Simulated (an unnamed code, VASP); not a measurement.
**SiO2: VASP beside the unnamed code**

```xyz
15
Lattice="6.9108 0.0000 0.0000 0.0000 6.9108 0.0000 0.0000 0.0000 6.4202" Properties=species:S:1:pos:R:3 pbc="T T T"
Si    1.8619    0.0000    0.7661
Si    0.0000    5.0490    5.6541
Si    0.0000    1.8619    5.6541
Si    5.0490    0.0000    0.7661
Si    0.0000    0.0000    3.2101
O     1.3251    0.0000    2.2885
O     0.0000    5.5857    4.1317
O     0.0000    1.3251    4.1317
O     5.5857    0.0000    2.2885
O     1.3217    1.3217    0.0000
O     1.3217    5.5891    0.0000
O     5.5891    1.3217    0.0000
O     5.5891    5.5891    0.0000
O     3.4554    0.0000    0.7740
O     0.0000    3.4554    5.6462
```

Alike in both runs: task single point; functional r2SCAN; k mesh 4 × 4 × 4; no spin polarisation.

|  | VASP | unnamed code |
| --- | --- | --- |
| version | VASP 6.6.1 | unnamed code |
| potentials or method | VASP PAW PBE potentials, release 64 (Si, O) | plane waves, PAW |
| plane-wave cutoff (eV) | 520 | 500 |
| occupations | gaussian, width 0.01 eV | fixed |
| valence electrons in the cell | 80 | 80 |

|  | VASP | unnamed code | unnamed code less VASP |
| --- | --- | --- | --- |
| gap on the k mesh at the Fermi level (eV) | 6.41 | 6.42 | +0.002 |
| pressure (GPa) | 0.1 | 0.0 | -0.13 |
| rms of the force components (eV/Å) | 0.029 | 0.001 | -0.0280 |

VASP's potentials were made for PBE, not for r2SCAN. Atom by atom the forces differ by 0.029 eV/Å (rms over components).

How long it took:

- unnamed code: 5.7 s of wall time on 1 NVIDIA H100 GPU, with 2 threads of an AMD EPYC 7R13 (Zen 3).

Each time is that of a single run on a host shared with other jobs, which can slow it. A time includes anything else that the run computed. The unnamed code was a development build. These times show the scale of the cost.
